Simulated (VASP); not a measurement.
# LiCl (Fm-3m) in VASP: notebook, part 2 of 2

VASP 6.6.1. The steps go on from the part before.

**3. Relaxation of cell and atoms, r2SCAN**

The input, POSCAR:

```
LiCl
1.0
    0.0000000000      2.6634960000      2.6634960000
    2.6634960000      0.0000000000      2.6634960000
    2.6634960000      2.6634960000      0.0000000000
Cl Li
1 1
Direct
    0.5000000000      0.5000000000      0.5000000000
    0.0000000000      0.0000000000      0.0000000000
```

The input, INCAR.step1:

```
PREC = Accurate
ENCUT = 830
ISMEAR = 1
SIGMA = 0.0811
LREAL = False
LASPH = True
NELM = 120
GGA = PE
ALGO = Normal
EDIFF = 1E-5
LWAVE = True
LCHARG = False
GGA_COMPAT = False
IBRION = 2
ISIF = 3
EDIFFG = -0.005
NELMIN = 4
NSW = 100
```

The input, INCAR.step2:

```
PREC = Accurate
ENCUT = 830
EDIFF = 1E-7
ISMEAR = 1
SIGMA = 0.0811
LREAL = False
LASPH = True
NELM = 120
ALGO = Normal
ISIF = 3
LWAVE = False
LCHARG = False
METAGGA = R2SCAN
LMIXTAU = True
IBRION = 2
NSW = 60
EDIFFG = -0.01
ISTART = 1
GGA_COMPAT = False
NELMIN = 4
```

The input, KPOINTS:

```
Automatic mesh
0
Gamma
  6 6 6
```

Potentials or basis: VASP PAW PBE potentials, release 64 (Cl, Li_sv).

The run is started by

```sh
$ cat potpaw_PBE.64/Cl/POTCAR potpaw_PBE.64/Li_sv/POTCAR > POTCAR
$ cp INCAR.step1 INCAR
$ mpirun -np 1 vasp_std > vasp.out
$ cp INCAR.step2 INCAR
$ mpirun -np 1 vasp_std > vasp.out
```

OUTCAR:

```text
PREC = Accurate
   ENCUT = 830
   EDIFF = 1E-7
   ISMEAR = 1
   LREAL = False
   LASPH = True
   NELM = 120
   ISIF = 3
   METAGGA = R2SCAN
   IBRION = 2
   NSW = 60
   EDIFFG = -0.01
   ISTART = 1
   NELMIN = 4

 ion  position               nearest neighbor table
   1  0.500  0.500  0.500-
   2  0.000  0.000  0.000-

  LATTYP: Found a face centered cubic cell.
 ALAT       =     5.3269920000

  Lattice vectors:

 A1 = (   0.0000000000,   2.6634960000,   2.6634960000)
 A2 = (   2.6634960000,   0.0000000000,   2.6634960000)
 A3 = (   2.6634960000,   2.6634960000,   0.0000000000)

Analysis of symmetry for initial positions (statically):
=====================================================================
 Subroutine PRICEL returns:
 Original cell was already a primitive cell.

 Routine SETGRP: Setting up the symmetry group for a
 face centered cubic supercell.

 Subroutine GETGRP returns: Found 48 space group operations
 (whereof 48 operations were pure point group operations)
 out of a pool of 48 trial point group operations.

The static configuration has the point symmetry O_h .

Analysis of symmetry for dynamics (positions and initial velocities):
=====================================================================
 Subroutine PRICEL returns:
 Original cell was already a primitive cell.

 Routine SETGRP: Setting up the symmetry group for a
 face centered cubic supercell.

 Subroutine GETGRP returns: Found 48 space group operations
 (whereof 48 operations were pure point group operations)
 out of a pool of 48 trial point group operations.

The dynamic configuration has the point symmetry O_h .

 Subroutine INISYM returns: Found 48 space group operations
 (whereof 48 operations are pure point group operations),
 and found     1 'primitive' translations

----------------------------------------------------------------------------------------

                                     Primitive cell

  volume of cell :      37.7908

  direct lattice vectors                    reciprocal lattice vectors
     0.000000000  2.663496000  2.663496000    -0.187723203  0.187723203  0.187723203
     2.663496000  0.000000000  2.663496000     0.187723203 -0.187723203  0.187723203
     2.663496000  2.663496000  0.000000000     0.187723203  0.187723203 -0.187723203

  length of vectors
     3.766752167  3.766752167  3.766752167     0.325146125  0.325146125  0.325146125

  position of ions in fractional coordinates (direct lattice)
     0.500000000  0.500000000  0.500000000
     0.000000000  0.000000000  0.000000000

  ion indices of the primitive-cell ions
   primitive index   ion index
                 1           1
                 2           2

----------------------------------------------------------------------------------------

 KPOINTS: Automatic mesh

Automatic generation of k-mesh.
 Grid dimensions read from file:
 generate k-points for:    6    6    6

 Generating k-lattice:

  Cartesian coordinates                     Fractional coordinates (reciprocal lattice)
    -0.031287200  0.031287200  0.031287200     0.166666667  0.000000000  0.000000000
     0.031287200 -0.031287200  0.031287200     0.000000000  0.166666667  0.000000000
     0.031287200  0.031287200 -0.031287200     0.000000000  0.000000000  0.166666667

  Length of vectors
     0.054191021  0.054191021  0.054191021

  Shift w.r.t. Gamma in fractional coordinates (k-lattice)
     0.000000000  0.000000000  0.000000000

 Subroutine IBZKPT returns following result:
 ===========================================

 Found     16 irreducible k-points:

 Following reciprocal coordinates:
            Coordinates               Weight
  0.000000  0.000000  0.000000      1.000000
  0.166667  0.000000  0.000000      8.000000
  0.333333  0.000000  0.000000      8.000000
  0.500000  0.000000  0.000000      4.000000
  0.166667  0.166667  0.000000      6.000000
  0.333333  0.166667  0.000000     24.000000
[... 8 lines left out ...]
 -0.333333  0.333333  0.166667     24.000000
 -0.333333  0.500000  0.166667     12.000000
   k-points           NKPTS =     16   k-points in BZ     NKDIM =     16   number of bands    NBANDS=      9
   number of dos      NEDOS =    301   number of ions     NIONS =      2
   total plane-waves  NPLWV =  46656
   dimension x,y,z NGX =    36 NGY =   36 NGZ =   36
   dimension x,y,z NGXF=    72 NGYF=   72 NGZF=   72
   ions per type =               1   1
   NGX,Y,Z   is equivalent  to a cutoff of  15.89, 15.89, 15.89 a.u.
   NGXF,Y,Z  is equivalent  to a cutoff of  31.78, 31.78, 31.78 a.u.
 SYSTEM =  unknown system
   PREC   = accura    normal or accurate (medium, high low for compatibility)
   ISTART =      1    job   : 0-new  1-cont  2-samecut
   ICHARG =      0    charge: 1-file 2-atom 10-const
   ISPIN  =      1    spin polarized calculation?
   LNONCOLLINEAR =      F non collinear calculations
   LSORBIT =      F    spin-orbit coupling
   LASPH  =      T    aspherical Exc in radial PAW
   ENCUT  =  830.0 eV  61.00 Ry    7.81 a.u.   8.85  8.85  8.85*2*pi/ulx,y,z
   NELM   =    120;   NELMIN=  4; NELMDL=  0     # of ELM steps
   EDIFF  = 0.1E-06   stopping-criterion for ELM
   LREAL  =      F    real-space projection
   EDIFFG = -.1E-01   stopping-criterion for IOM
   NSW    =     60    number of steps for IOM
   IBRION =      2    ionic relax: 0-MD 1-quasi-New 2-CG
   NFREE  =      1    steps in history (QN), initial steepest desc. (CG)
   ISIF   =      3    stress and relaxation
   ISYM   =      2    0-nonsym 1-usesym 2-fastsym
   POTIM  = 0.5000    time-step for ionic-motion
   TEBEG  =    0.0;   TEEND  =   0.0 temperature during run
   PSTRESS=    0.0 pullay stress
   NELECT =      10.0000    total number of electrons
   NUPDOWN=      -1.0000    fix difference up-down
   EMIN   =  10.00;   EMAX   =-10.00  energy-range for DOS
   EFERMI =   0.00;   METHOD = LEGACY
   ISMEAR =     1;   SIGMA  =   0.08  broadening in eV -4-tet -1-fermi 0-gaus
   EFERMI_NEDOS =   21; number of points for ismear=-14 and -15
   IALGO  =     38    algorithm
   IMIX   =      4    mixing-type and parameters
     AMIX     =   0.40;   BMIX     =  1.00
     AMIX_MAG =   1.60;   BMIX_MAG =  1.00
  volume/ion in A,a.u.               =      18.90       127.51
  Fermi-wavevector in a.u.,A,eV,Ry     =   1.051024  1.986148 15.029706  1.104652
  Thomas-Fermi vector in A             =   2.186051
   LORBIT       =      0    0 simple, 1 ext, 2 COOP (PROOUT), +10 PAW based schemes
   METAGGA = R2SCAN    functional components
   LHFCALC =     F    Hartree Fock is set to
   AEXX    =    0.0000 exact exchange contribution
   IVDW    =     0    specifies the selected vdW correction
   LEPSILON=     F    determine dielectric tensor
   LRPA    =     F    only Hartree local field effects (RPA)
 conjugate gradient relaxation of ions
 non-spin polarized calculation
 Methfessel and Paxton  Order N= 1 SIGMA  =   0.08
  energy-cutoff  :      830.00
  volume of cell :       37.79
 maximum number of plane-waves:      2085
   NGX = 17   NGY = 17   NGZ = 17

--------------------------------------- Ionic step        1  -------------------------------------------

 number of electron       9.9999999 magnetization

 Free energy of the ion-electron system (eV)
  ---------------------------------------------------
  ext. energy  EPLUGINS =         0.00000000
  ---------------------------------------------------
  free energy    TOTEN  =       -12.52455376 eV

  energy without entropy =      -12.52548281  energy(sigma->0) =      -12.52486344

------------------------ aborting loop because EDIFF is reached ----------------------------------------

  FORCE on cell =-STRESS in cart. coord.  units (eV):
  Direction    XX          YY          ZZ          XY          YZ          ZX
  --------------------------------------------------------------------------------------
  -------------------------------------------------------------------------------------
  Total       -0.8314969     -0.8314969     -0.8314969      0.0000000      0.0000000      0.0000000
  in kB      -35.2521065    -35.2521065    -35.2521065      0.0000000      0.0000000      0.0000000
  external PRESSURE =     -35.2521065 kB  Pullay stress =       0.0000000 kB
[... 23 lines left out ...]
--------------------------------------- Ionic step        2  -------------------------------------------

 number of electron       9.9999998 magnetization

 E-fermi :  -0.1725     XC(G=0):  -8.9199

 val. band max:       -0.1948485416   @ k =   0.0000   0.0000   0.0000
 cond. band min:       6.7888110907   @ k =   0.0000   0.0000   0.0000
 fundamental gap:      6.9836596323
 Fermi energy:        -0.1725472542

 k-point     1 :       0.0000    0.0000    0.0000
  band No.  band energies     occupation
      1     -45.0970      2.00000
      2     -13.9974      2.00000
      3      -0.1948      1.44649
      4      -0.1948      1.44649
      5      -0.1948      1.44649
      6       6.7888      0.00000
      7      12.4228      0.00000
      8      12.4228      0.00000
      9      12.4228      0.00000
[... 249 lines left out ...]
--------------------------------------- Ionic step        4  -------------------------------------------

 number of electron      10.0000002 magnetization

 Free energy of the ion-electron system (eV)
  ---------------------------------------------------
  ext. energy  EPLUGINS =         0.00000000
  ---------------------------------------------------
  free energy    TOTEN  =       -12.58942588 eV

  energy without entropy =      -12.59042464  energy(sigma->0) =      -12.58975880

 E-fermi :   0.3971     XC(G=0):  -9.2773

 val. band max:        0.3780254554   @ k =   0.0000   0.0000   0.0000
 cond. band min:       7.8338770619   @ k =   0.0000   0.0000   0.0000
 fundamental gap:      7.4558516064
 Fermi energy:         0.3971236727

 k-point     1 :       0.0000    0.0000    0.0000
  band No.  band energies     occupation
      1     -44.3909      2.00000
      2     -13.6959      2.00000
      3       0.3780      1.38658
      4       0.3780      1.38658
      5       0.3780      1.38658
      6       7.8339      0.00000
      7      13.0612      0.00000
      8      13.0612      0.00000
      9      13.0612      0.00000
[... 207 lines left out ...]
  FREE ENERGIE OF THE ION-ELECTRON SYSTEM (eV)
  ---------------------------------------------------
  free  energy   TOTEN  =       -12.5894258812 eV

  energy  without entropy=      -12.5904246359  energy(sigma->0) =      -12.58975880

 reached required accuracy - stopping structural energy minimisation
```

It took 4.7 min on 1 thread of Intel Xeon 8481C, shared host; peak memory 0.23 GiB.

Results:

- Free energy: -12.5894 eV
- Relaxed volume: 16.46 Å³/atom
- Relaxed cell: a = 3.597 Å, b = 3.597 Å, c = 3.597 Å, α = 60.00°, β = 60.00°, γ = 60.00°
- Space group after relaxing (to 0.1 Å): Fm-3m (No. 225)
- Energy gained by relaxing: 32.4 meV/atom
- Ionic steps: 4
- Pressure after relaxing: 0.1 GPa
- Band gap on the k mesh: 7.46 eV

The path:
| step | energy change (eV) | largest force (eV/Å) | pressure (GPa) | volume (Å³) |
| --- | --- | --- | --- | --- |
| 1 | 0.0000 | 0.0000 | -3.53 | 37.79 |
| 2 | -0.0427 | 0.0000 | -2.43 | 35.56 |
| 3 | -0.0634 | 0.0000 | -0.64 | 33.56 |
| 4 | -0.0649 | 0.0000 | 0.07 | 32.91 |

Final structure:
```xyz
2
Lattice="0.0000 2.5436 2.5436 2.5436 0.0000 2.5436 2.5436 2.5436 0.0000" Properties=species:S:1:pos:R:3 pbc="T T T"
Cl    2.5436    2.5436    2.5436
Li    2.5436    2.5436    5.0872
```

Caveat: the PAW data sets were made with another functional, which shifts forces and pressure a little.

**4. Relaxation of cell and atoms, r2SCAN**

POSCAR is that of step 3.

The input, INCAR.step1:

```
ALGO = Normal
EDIFF = 1E-5
EDIFFG = -0.005
ENCUT = 830
GGA = PE
GGA_COMPAT = F
IBRION = 2
ISIF = 3
ISMEAR = 0
LASPH = T
LCHARG = F
LREAL = F
LWAVE = T
NELM = 120
NELMIN = 4
NSW = 100
PREC = Accurate
SIGMA = 0.1
```

The input, INCAR.step2:

```
ALGO = Normal
EDIFF = 1E-7
EDIFFG = -0.001
ENCUT = 830
GGA_COMPAT = F
IBRION = 2
ISIF = 3
ISMEAR = 0
ISTART = 1
LASPH = T
LCHARG = F
LMIXTAU = T
LREAL = F
LWAVE = F
METAGGA = R2SCAN
NELM = 120
NELMIN = 4
NSW = 60
PREC = Accurate
SIGMA = 0.1
```

The input, KPOINTS:

```
k-points
0
Gamma
  6 6 6
```

The run is started by

```sh
$ cat potpaw_PBE.64/Cl/POTCAR potpaw_PBE.64/Li_sv/POTCAR > POTCAR
$ cp INCAR.step1 INCAR
$ mpirun -np 1 vasp_std > vasp.out
$ cp INCAR.step2 INCAR
$ mpirun -np 1 vasp_std > vasp.out
```

It took 9.9 min on 1 thread of Intel Xeon (Emerald Rapids), shared host; peak memory 0.23 GiB.

It converged, with:

```yaml
Free_energy: -12.5898 eV
Relaxed_volume: 16.49 Å³/atom
Relaxed_cell: a = 3.600 Å, b = 3.600 Å, c = 3.600 Å, α = 60.00°, β = 60.00°, γ = 60.00°
Space_group_after_relaxing_to_0.1_Å: Fm-3m (No. 225)
Energy_gained_by_relaxing: 32.4 meV/atom
Ionic_steps: 19
Pressure_after_relaxing: 0.0 GPa
Band_gap_on_the_k_mesh: 7.44 eV
```

The path:
| step | energy change (eV) | largest force (eV/Å) | pressure (GPa) | volume (Å³) |
| --- | --- | --- | --- | --- |
| 1 | 0.0000 | 0.0000 | -3.52 | 37.79 |
| 2 | -0.0426 | 0.0000 | -2.42 | 35.56 |
| 3 | -0.0632 | 0.0000 | -0.64 | 33.57 |
| 4 | -0.0647 | 0.0000 | 0.07 | 32.92 |
| 5 | -0.0647 | 0.0000 | -0.04 | 33.01 |
| 6 | -0.0647 | 0.0000 | -0.04 | 33.01 |
| 7 | -0.0647 | 0.0000 | -0.04 | 33.01 |
| 8 | -0.0647 | 0.0000 | -0.04 | 33.01 |
| 9 | -0.0647 | 0.0000 | -0.04 | 33.01 |
| 10 | -0.0647 | 0.0000 | -0.04 | 33.01 |
| 11 | -0.0647 | 0.0000 | -0.04 | 33.01 |
| 12 | -0.0647 | 0.0000 | -0.04 | 33.01 |
| 13 | -0.0647 | 0.0000 | -0.04 | 33.01 |
| 14 | -0.0647 | 0.0000 | -0.04 | 33.01 |
| 15 | -0.0647 | 0.0000 | -0.04 | 33.01 |
| 16 | -0.0647 | 0.0000 | -0.03 | 33.01 |
| 17 | -0.0647 | 0.0000 | -0.03 | 33.00 |
| 18 | -0.0647 | 0.0000 | -0.02 | 33.00 |
| 19 | -0.0647 | 0.0000 | -0.01 | 32.98 |

Final structure:
```yaml
crystal:
  lattice:
    - [0.00000, 2.54540, 2.54540]
    - [2.54540, 0.00000, 2.54540]
    - [2.54540, 2.54540, 0.00000]
  atoms:
    - { symbol: Cl, position: [0.50000, 0.50000, 0.50000] }
    - { symbol: Li, position: [0.00000, 0.00000, 0.00000] }
```

Levels at points of the mesh, in eV from the valence-band top:
| k point | band 2 | band 3 | band 4 | band 5 | band 6 | band 7 | band 8 | band 9 |
| --- | --- | --- | --- | --- | --- | --- | --- | --- |
| (0.00, 0.00, 0.00) | -14.07 | 0.00 | 0.00 | 0.00 | 7.44 | 12.68 | 12.68 | 12.68 |
| (0.50, 0.00, 0.00) | -13.45 | -2.94 | -0.28 | -0.28 | 7.56 | 10.32 | 10.32 | 14.46 |
| (0.50, 0.50, 0.00) | -13.18 | -3.04 | -1.17 | -1.17 | 8.82 | 8.90 | 13.78 | 15.60 |

Caveat: the PAW data sets were made with another functional, which shifts forces and pressure a little. A k mesh can miss the band edges.

**5. Overview**

| level | cutoff (eV) | smearing | gap on the mesh (eV) | pressure (GPa) | relaxed volume (Å³/atom) |
| --- | --- | --- | --- | --- | --- |
| RPBE | 750 | methfessel-paxton 0.01 eV | 6.22 | -0.1 | 18.10 |
| r2SCAN | 830 | methfessel-paxton 0.0811 eV | 7.46 | 0.1 | 16.46 |
| r2SCAN | 830 | gaussian 0.1 eV | 7.44 | 0.0 | 16.49 |

Alike in all rows: task relaxation of cell and atoms; potentials or basis VASP PAW PBE potentials, release 64 (Cl, Li_sv); no spin polarisation; cell relaxed; k mesh 6 × 6 × 6.

Caveats: the PAW data sets were made with another functional, which shifts forces and pressure a little.

Absolute energies hang on the potentials; compare differences alone.
